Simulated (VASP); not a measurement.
System: MgBrF, a slab with vacuum.

```xyz
3
Lattice="3.4836 0.0000 0.0000 -1.7418 3.0169 0.0000 0.0000 0.0000 28.9876" Properties=species:S:1:pos:R:3 pbc="T T T"
Mg    0.0000    0.0000    9.2672
F     0.0000    2.0113   10.0875
Br    1.7418    1.0056    7.6454
```

Program: VASP 6.6.1. Alike in all runs: task single point; no spin polarisation; cell as given; k mesh 12 × 12 × 1; cutoff (eV) 520.

Task: Order these runs on this cell by their band gap on the k mesh, lowest first.
A. level LDA; potentials or basis VASP PAW LDA potentials, release 64 (Mg, F, Br); smearing gaussian 0.01 eV
B. level PBE; potentials or basis VASP PAW PBE potentials, release 64 (Mg, F, Br); smearing fermi-dirac 0.02 eV
C. level r2SCAN; potentials or basis VASP PAW PBE potentials, release 64 (Mg, F, Br); smearing gaussian 0.01 eV

Result: A (2.72 eV), B (2.88 eV), C (3.51 eV).

A k mesh can miss the band edges.

Wall times with 3 atoms in the input: PBE single point, 2.6 min; LDA single point, 2.6 min; r2SCAN single point, 9.2 min. They ran on one MPI rank of Intel Xeon Platinum 8259CL (Skylake/Cascade Lake). This isn't a like-for-like benchmark. The hosts were shared with other jobs, which can slow a run.
